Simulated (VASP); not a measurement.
A run of VASP 6.6.1 is set up as follows.

INCAR

```
SYSTEM = Fe
  ALGO = Normal
  EDIFF = 1E-8
  ENCUT = 520
  GGA = PE
  GGA_COMPAT = .FALSE.
  ISIF = 2
  ISMEAR = -1
  LASPH = .TRUE.
  LCHARG = .FALSE.
  LEFG = .TRUE.
  LREAL = .FALSE.
  LWAVE = .FALSE.
  NBANDS = 15
  NELM = 120
  PREC = Accurate
  SIGMA = 0.08
```

KPOINTS

```
k-points
0
G
  17 17 10
  0 0 0
```

Contents of POSCAR:

```
Fe
1.0
    2.4341575853      0.0000000000      0.0000000000
   -1.2170787927      2.1080423057      0.0000000000
    0.0000000000      0.0000000000      3.7650957806
Fe
2
Direct
    0.3333333333      0.6666666667      0.2500000000
    0.6666666667      0.3333333333      0.7500000000
```

Potentials or basis: VASP PAW PBE potentials, release 64 (Fe).

Run with:

```sh
$ cat potpaw_PBE.64/Fe/POTCAR > POTCAR
$ mpirun -np 1 vasp_std > vasp.out
```

Problem. Estimate the pressure.

Solution. 17.5 GPa.

Problem. Estimate the band gap on the k mesh.

Solution. Zero (bands 8 and 9 overlap by 1.92 eV).

Electric field gradients, principal values (V/Å²):
```csv
atom,least,middle,greatest (by size)
1 Fe,6.557,6.557,-13.114
2 Fe,6.557,6.557,-13.114
```

Caveat: the cell differs from its parent crystal (zz strain of -2 %); the cell stands under pressure; without QUAD_EFG the Cq values of the log hold for a quadrupole moment of 1 mb, not for the nuclei; the run has no spin polarisation. Spin polarisation is off, so any magnetic state and its effect on volume and gap are missing.

The VASP run behind this (2 atoms in its input) needed 31 s (wall time) on one MPI rank of AMD EPYC 9R45 (Zen 5). The host was shared with other jobs.
